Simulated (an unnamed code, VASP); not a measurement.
# Ta4Ti in VASP and in the unnamed code

```
Ti Ta
1.0
     4.66174    0.00000    0.00000
     0.00000    4.66174    0.00000
     0.00000    0.00000    4.66174
Ti Ta
1 4
Direct
  0.50000 0.50000 0.50000
  0.00000 0.00000 0.00000
  0.50000 0.50000 0.00000
  0.50000 0.00000 0.50000
  0.00000 0.50000 0.50000
```

Change from the starting cell: species swapped into the Ni4N type (Pm-3m, No. 221).

Alike in both runs: functional PBE; k mesh 4 × 4 × 4; occupations gaussian, width 0.1 eV; no spin polarisation.

The unnamed code relaxed the structure, and its values are those at the end. VASP's run is a single point on that final structure, the one shown.

|  | VASP | unnamed code |
| --- | --- | --- |
| version | VASP 6.6.1 | unnamed code |
| potentials or method | VASP PAW PBE potentials, release 64 (Ti_sv, Ta_pv) | scalar-relativistic, plane waves, PAW |
| plane-wave cutoff (eV) | 520 | 420 |
| valence electrons in the cell | 56 | 64 |

The unnamed code gave:

| Quantity | Value |
| --- | --- |
| gap on the k mesh at the Fermi level (eV) | none |
| pressure (GPa) | 0.0 |

Q: Estimate VASP's values.

A: gap on the k mesh at the Fermi level (eV): none; pressure (GPa): 0.1.

A gap of «none» marks a metal or a gap that the smearing closes. VASP's potentials hold 56 valence electrons a cell and the unnamed code's 64, so a difference there can come from the potentials and not from the codes.

Spin-orbit coupling is off throughout.

Time and hardware:

|  | VASP | unnamed code |
| --- | --- | --- |
| wall time | not given | 23 s |
| run on | 1 core | 1 thread |
| processor | Intel Xeon 8259CL | AMD EPYC (Zen 3) |
| launch command | `mpirun -np 1 vasp_std > vasp.out` | `dft run input.yaml --threads 1 --pin off --max-ram 2560MiB --backend cpu --events-out ev --progress --plain --runs-dir out` |

Each run was timed once on a shared host, so it is rough. The unnamed code's time covers its whole relaxation, of 5 steps. The unnamed code was a development build. These times show the scale of the cost.
